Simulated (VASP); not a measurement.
# Si5S (P6/mmm) in VASP: notebook, part 2 of 2

VASP 6.6.1.

### 3 Single point, PBE

This run uses another cell than the first one, of 18.07 Å³/atom.

INCAR reads:

```
SYSTEM = Si5S
ALGO     = Normal         ! electronic algorithm
EDIFF    = 1E-7           ! SCF threshold, eV
ENCUT    = 520            ! plane-wave cutoff, eV
GGA      = PE             ! functional
ISIF     = 2              ! what is computed and relaxed
ISMEAR   = 0              ! smearing method
LASPH    = .True.         ! aspherical terms in the spheres
LCHARG   = .False.        ! write CHGCAR
LREAL    = .False.        ! projectors in reciprocal space
LWAVE    = .False.        ! write WAVECAR
NBANDS   = 22             ! bands
NELM     = 60             ! most SCF steps
PREC     = Accurate       ! precision mode
SIGMA    = 0.1            ! smearing width, eV
```

KPOINTS reads:

```
k-points
0
Gamma
  6 6 4
  0 0 0
```

POSCAR reads:

```
Si5S
1.0
    5.1498628400      0.0000000000      0.0000000000
   -2.5749314200      4.4599120500      0.0000000000
    0.0000000000      0.0000000000      4.7210618400
Si S
5 1
Direct
    0.3333333300      0.6666666700      0.5000000000
    0.6666666700      0.3333333300      0.5000000000
    0.3333333300      0.6666666700      0.0000000000
    0.6666666700      0.3333333300      0.0000000000
    0.0000000000      0.0000000000      0.0000000000
    0.0000000000      0.0000000000      0.5000000000
```

Potentials or basis: VASP PAW PBE potentials, release 64 (Si, S).

Launch:

```bash
$ cat potpaw_PBE.64/Si/POTCAR potpaw_PBE.64/S/POTCAR > POTCAR
$ mpirun -np 1 vasp_std > vasp.out
```

OUTCAR:

```text
SYSTEM = Si5S
   EDIFF = 1E-7
   ENCUT = 520
   GGA = PE
   ISIF = 2
   ISMEAR = 0
   LASPH = .True.
   LREAL = .False.
   NELM = 60
   PREC = Accurate

 ion  position               nearest neighbor table
   1  0.333  0.667  0.500-   3 2.36   3 2.36   2 2.97   2 2.97   2 2.97
   2  0.667  0.333  0.500-   4 2.36   4 2.36   1 2.97   1 2.97   1 2.97
   3  0.333  0.667  0.000-   1 2.36   1 2.36   5 2.97   4 2.97   4 2.97   5 2.97   5 2.97   4 2.97

[... 732 lines left out ...]
  -------------------------------------------------------------------------------------
  Total       -9.4840558     -9.4840558      5.2266824      0.0000000     -0.0000000     -0.0000000
  in kB     -140.1338438   -140.1338441     77.2280457      0.0000000     -0.0000000     -0.0000000
  external PRESSURE =     -67.6798808 kB  Pullay stress =       0.0000000 kB

 VOLUME and BASIS-vectors are now :
 -----------------------------------------------------------------------------
  energy-cutoff  :      520.00
  volume of cell :      108.43
      direct lattice vectors                 reciprocal lattice vectors
     5.149862840  0.000000000  0.000000000     0.194179929  0.112109834  0.000000000
    -2.574931420  4.459912050  0.000000000     0.000000000  0.224219668  0.000000000
     0.000000000  0.000000000  4.721061840     0.000000000  0.000000000  0.211816755

 POSITION                                       TOTAL-FORCE (eV/Angst)
 -----------------------------------------------------------------------------------
     -0.00000      2.97327      2.36053        -0.000000      0.000000      0.000000
      2.57493      1.48664      2.36053         0.000000     -0.000000      0.000000
     -0.00000      2.97327      0.00000         0.000000     -0.000000      0.000000
      2.57493      1.48664      0.00000        -0.000000      0.000000     -0.000000
      0.00000      0.00000      0.00000         0.000000     -0.000000      0.000000
      0.00000      0.00000      2.36053         0.000000     -0.000000      0.000000
 -----------------------------------------------------------------------------------
    total drift:                                0.000000     -0.000000      0.000000

  FREE ENERGIE OF THE ION-ELECTRON SYSTEM (eV)
  ---------------------------------------------------
  free  energy   TOTEN  =       -28.0295315995 eV

  energy  without entropy=      -28.0108869935  energy(sigma->0) =      -28.02020930
```

OSZICAR:

```text
N       E                     dE             d eps       ncg     rms          rms(c)
DAV:   1     0.581488346705E+02    0.58149E+02   -0.10275E+04   924   0.980E+02
DAV:   2    -0.233610759129E+02   -0.81510E+02   -0.77889E+02  1198   0.149E+02
DAV:   3    -0.281494844375E+02   -0.47884E+01   -0.47230E+01  1160   0.321E+01
DAV:   4    -0.282145553938E+02   -0.65071E-01   -0.64949E-01  1178   0.453E+00
DAV:   5    -0.282153734062E+02   -0.81801E-03   -0.81791E-03  1196   0.506E-01    0.987E+00
DAV:   6    -0.280724406064E+02    0.14293E+00   -0.14732E-01  1124   0.160E+00    0.591E+00
DAV:   7    -0.280304483433E+02    0.41992E-01   -0.15076E-01  1126   0.170E+00    0.513E-01
DAV:   8    -0.280294084651E+02    0.10399E-02   -0.17189E-02  1124   0.615E-01    0.231E-01
DAV:   9    -0.280295230953E+02   -0.11463E-03   -0.73910E-04  1176   0.136E-01    0.104E-01
DAV:  10    -0.280295269424E+02   -0.38472E-05   -0.80195E-05  1150   0.436E-02    0.290E-02
DAV:  11    -0.280295318417E+02   -0.48993E-05   -0.14237E-05  1134   0.189E-02    0.737E-03
DAV:  12    -0.280295316060E+02    0.23569E-06   -0.15467E-06  1174   0.619E-03    0.320E-03
DAV:  13    -0.280295315995E+02    0.65365E-08   -0.27739E-07  1024   0.262E-03
   1 F= -.28029532E+02 E0= -.28020209E+02  d E =-.186446E-01
```

stdout:

```text
POSCAR found type information on POSCAR SiS
 POSCAR found :  2 types and       6 ions
 scaLAPACK will be used
 LDA part: xc-table for (Slater+PW92), standard interpolation
 POSCAR, INCAR and KPOINTS ok, starting setup
 FFT: planning ... GRIDC
 FFT: planning ... GRID_SOFT
 FFT: planning ... GRID
 WAVECAR not read
 entering main loop
```

Wall time 20 s (1 thread of Intel Xeon 6975P-C (Granite Rapids), shared host); peak memory 0.23 GiB.

What came out:

```yaml
Free_energy: -28.0295 eV
Pressure: -6.8 GPa
Band_gap_on_the_k_mesh: zero (bands 13 and 14 overlap by 3.69 eV)
```

Caveat: the stress differs along the axes, from -14 to 8 GPa.

### 4 Single point, PBE

This run uses another cell than the first one, of 15.33 Å³/atom.

INCAR reads:

```
SYSTEM = Si5S
PREC = Accurate ; ENCUT = 520
EDIFF = 1E-7 ; ISMEAR = 0
SIGMA = 0.1 ; LREAL = .False.
LASPH = .True. ; NELM = 100
ALGO = Normal ; ISIF = 2
LWAVE = .False. ; LCHARG = .False.
GGA = PE ; NBANDS = 22
```

KPOINTS reads:

```
Automatic mesh
0
Gamma
  12 12 8
  0 0 0
```

POSCAR reads:

```
Si5S
1.0
    4.6538344026      0.0000000000      0.0000000000
   -2.3269172013      4.0303388177      0.0000000000
    0.0000000000      0.0000000000      4.9046845141
Si S
5 1
Direct
    0.3333333333      0.6666666667      0.5000000000
    0.6666666667      0.3333333333      0.5000000000
    0.3333333333      0.6666666667      0.0000000000
    0.6666666667      0.3333333333      0.0000000000
    0.0000000000      0.0000000000      0.0000000000
    0.0000000000      0.0000000000      0.5000000000
```

Launch:

```bash
$ cat potpaw_PBE.64/Si/POTCAR potpaw_PBE.64/S/POTCAR > POTCAR
$ mpirun -np 1 vasp_std > vasp.out
```

Wall time 58 s (1 thread of Intel Xeon 6975P-C (Granite Rapids), shared host); peak memory 0.29 GiB.

The run converged. Its results:

| Quantity | Value |
| --- | --- |
| Free energy | -29.3045 eV |
| Pressure | -0.1 GPa |
| Band gap on the k mesh | zero (bands 13 and 14 overlap by 4.24 eV) |

Levels at points of the mesh, in eV from the Fermi level:
```
           k point  band 11  band 12  band 13  band 14  band 15  band 16
(0.00, 0.00, 0.00)    -1.73    -1.71    -1.71    -1.33    -0.45    -0.45
(0.50, 0.00, 0.00)    -2.86    -1.18     0.22     0.70     1.68     1.89
(0.00, 0.00, 0.50)    -3.15    -3.15    -3.00    -3.00    -1.81    -0.90
(0.50, 0.00, 0.50)     0.42     0.42     0.97     1.02     2.40     2.82
```

### 5 Summary

| cell | k mesh | gap on the mesh (eV) | pressure (GPa) |
| --- | --- | --- | --- |
| a = 4.600, b = 4.600, c = 4.969 Å, angles 90.0, 90.0, 120.0°, 6 atoms | 6 × 6 × 4 | none | 0.1 |
| a = 5.150, b = 5.150, c = 4.721 Å, angles 90.0, 90.0, 120.0°, 6 atoms | 6 × 6 × 4 | none | -6.8 |
| a = 4.654, b = 4.654, c = 4.905 Å, angles 90.0, 90.0, 120.0°, 6 atoms | 12 × 12 × 8 | none | -0.1 |

Alike in all rows: task single point; level PBE; potentials or basis VASP PAW PBE potentials, release 64 (Si, S); no spin polarisation; cutoff (eV) 520; smearing gaussian 0.1 eV.

Caveats: the stress differs along the axes, from -14 to 8 GPa (at least some runs).

Absolute energies hang on the potentials; compare differences alone.
